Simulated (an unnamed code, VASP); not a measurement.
# Two plane-wave programs on BN

File POSCAR:

```
BN
1.0
    2.4913353474      0.0000000000      0.0000000000
   -1.2456676737      2.1575597002      0.0000000000
    0.0000000000      0.0000000000      4.0010591824
B N
2 2
Direct
    0.0000000000      0.0000000000      0.0000000000
    0.0000000000      0.0000000000      0.5000000000
    0.3333333333      0.6666666667      0.2500000000
    0.6666666667      0.3333333333      0.7500000000
```

INCAR.step1

```
ALGO = Normal
EDIFF = 1E-5
ENCUT = 520
GGA = PE
ISIF = 2
ISMEAR = 0
LASPH = True
LREAL = False
LWAVE = True
NBANDS = 16
NELM = 100
PREC = Accurate
SIGMA = 0.01
```

Contents of INCAR.step2:

```
AEXX = 0.1
ALGO = Normal
EDIFF = 1E-6
ENCUT = 520
ISIF = 2
ISMEAR = 0
ISTART = 1
LASPH = True
LCHARG = True
LELF = True
LHFCALC = True
LMIXTAU = True
LREAL = False
LVHAR = True
LWAVE = False
METAGGA = R2SCAN
NBANDS = 16
NELM = 100
PREC = Accurate
PRECFOCK = Normal
SIGMA = 0.01
```

File KPOINTS:

```
k-points
0
Gamma
  9 9 4
```

Input for the unnamed code:

```yaml
crystal:
  lattice:
    - [2.4913353474, 0.0, 0.0]
    - [-1.2456676737, 2.1575597002, 0.0]
    - [0.0, 0.0, 4.0010591824]
  atoms:
    - { symbol: B, position: [0.0, 0.0, 0.0] }
    - { symbol: B, position: [0.0, 0.0, 0.5] }
    - { symbol: "N", position: [0.3333333333, 0.6666666667, 0.25] }
    - { symbol: "N", position: [0.6666666667, 0.3333333333, 0.75] }
kpoints:
  mp_grid: { grid: [9, 9, 4] }
  band_path:
    path:
      - [0.0, 0.0, 0.0]
      - [0.5, 0.0, 0.0]
      - [0.3333333333, 0.3333333333, 0.0]
      - [0.0, 0.0, 0.5]
      - [0.5, 0.0, 0.5]
      - [0.3333333333, 0.3333333333, 0.5]
      - [0.0, 0.179688, 0.0]
      - [0.25, 0.25, 0.1666666667]
    npoints: 1
hamiltonian:
  xc: r2scanh
scf:
  occupations: { method: fixed }
  n_extra_bands: 5
output:
  forces: true
  stress: true
  eigenvalues: true
  write_density: true
  write_potential: true
  elf: true
  volumetric_format: npy
```

Alike in both runs: task single point; functional r2SCANh; k mesh 9 × 9 × 4; no spin polarisation.

|  | VASP | unnamed code |
| --- | --- | --- |
| version | VASP 6.6.1 | unnamed code |
| potentials or method | VASP PAW PBE potentials, release 64 (B, N) | plane waves, PAW |
| plane-wave cutoff (eV) | 520 | 500 |
| occupations | gaussian, width 0.01 eV | fixed |
| valence electrons in the cell | 16 | 16 |

|  | VASP | unnamed code | unnamed code less VASP |
| --- | --- | --- | --- |
| gap on the k mesh at the Fermi level (eV) | 2.52 | 2.52 | +0.008 |
| pressure (GPa) | -3.5 | -3.9 | -0.40 |
| traceless stress, the component that is largest in VASP (GPa) | 0.48 | 0.57 | +0.089 |

VASP's potentials were made for PBE, not for r2SCANh. The unnamed code's warnings: stress exchange threshold loose, stress scf threshold loose.

How long it took:

- unnamed code: 18 s of wall time on 4 threads of an Arm Neoverse V2, started by `dft run input.yaml --threads 4 --pin off --max-ram 7372MiB --backend cpu --events-out ev --progress --plain --runs-dir out`.

Each run was timed once on a host shared with other jobs, which can slow it. A run may also have computed things that aren't shown. The unnamed code was a development build. These times show the scale of the cost.
